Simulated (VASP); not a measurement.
A run of VASP 6.6.1:

INCAR

```
SYSTEM = MgAu
ALGO = Normal ; EDIFF = 1E-8
ENCUT = 520 ; GGA = PS
ISIF = 2 ; ISMEAR = -1
LASPH = .True. ; LCHARG = .False.
LEFG = .True. ; LREAL = .False.
LWAVE = .False. ; NBANDS = 14
NELM = 60 ; PREC = Accurate
SIGMA = 0.05
```

KPOINTS

```
k-points
0
Gamma
  9 9 9
  0 0 0
```

Contents of POSCAR:

```
MgAu
1.0
    3.2590000000      0.0000000000      0.0000000000
    0.0000000000      3.2590000000      0.0000000000
    0.0000000000      0.0000000000      3.2590000000
Mg Au
1 1
Direct
    0.3950000000      0.3950000000      0.3950000000
    0.1050000000      0.1050000000      0.1050000000
```

Potentials or basis: VASP PAW PBE potentials, release 64 (Mg, Au).

The run is started by

```console
$ cat potpaw_PBE.64/Mg/POTCAR potpaw_PBE.64/Au/POTCAR > POTCAR
$ mpirun -np 1 vasp_std > vasp.out
```

Hardware: 1 thread of Intel(R) Xeon(R) Platinum 8375C CPU @ 2.90GHz (Ice Lake), with other jobs on the host.

Problem. Estimate the wall time of this run.

Solution. Wall time 22 s on 1 thread of Intel(R) Xeon(R) Platinum 8375C CPU @ 2.90GHz (Ice Lake), with other jobs on the host, peak memory 0.17 GiB. Counts: scf iterations 13, k points 85.
